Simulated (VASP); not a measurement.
Wanted: the native input for a VASP 6.6.1 run.

```yaml
Task: relaxation of the atoms
Functional: PBE
Dispersion: D3(BJ)
Potentials_or_basis: VASP PAW PBE potentials, release 64 (Sb)
Cutoff: 520 eV
k_mesh: 9 × 9 × 1
Occupations: gaussian, width 0.05 eV
Spin: no spin polarisation
Dipole_correction: yes
Atoms_held_fixed_from_0: "[1]"
Further_INCAR_settings: ALGO = Normal; EDIFF = 1e-07; IBRION = 2; EDIFFG = -0.003; NSW = 40
Atoms_held_along_some_axes_from_0: atom 0 along a and b; atom 2 along a and b; atom 3 along a and b
```

The structure of Sb lies in POSCAR:

```
Sb
1.0
    4.0686848921      0.0000000000      0.0000000000
   -2.0343424461      3.5235844766      0.0000000000
    0.0000000000      0.0000000000     20.8000277116
Sb
4
Selective dynamics
Direct
    0.3333333333      0.6666666667      0.2957507377  F F T
    0.6666666667      0.3333333333      0.2163458656  F F F
    0.1111111111      1.2222222222      0.5546444312  F F T
    0.4444444444      0.8888888889      0.4752439226  F F T
```

This cell differs from its parent crystal: layers slid over each other.

One way to write it, as run:

INCAR

```
PREC = Accurate
ENCUT = 520
EDIFF = 1E-7
ISMEAR = 0
SIGMA = 0.05
LREAL = False
LASPH = True
NELM = 100
ALGO = Normal
ISIF = 2
LWAVE = False
LCHARG = False
LDIPOL = True
IDIPOL = 3
DIPOL = 0.5 0.5 0.385
GGA = PE
IVDW = 12
IBRION = 2
NSW = 40
EDIFFG = -0.003
```

KPOINTS

```
Automatic mesh
0
Gamma
  9 9 1
```

Potentials or basis: VASP PAW PBE potentials, release 64 (Sb).

The run is started by

```console
$ cat potpaw_PBE.64/Sb/POTCAR > POTCAR
$ mpirun -np 1 vasp_std > vasp.out
```

It gave:

```
Energy gained by relaxing  : 0.3 meV/atom
Ionic steps                : 14
Band gap on the k mesh     : 0.83 eV (least direct gap 1.33 eV)
Dispersion energy per atom : -0.293 eV
```

Caveat: the cell differs from its parent crystal (layers slid over each other); spin-orbit coupling is left out, which moves the levels of the heavy elements.

It took 22 min on 1 thread of Intel Xeon 8481C (shared host), peak memory 0.44 GiB.
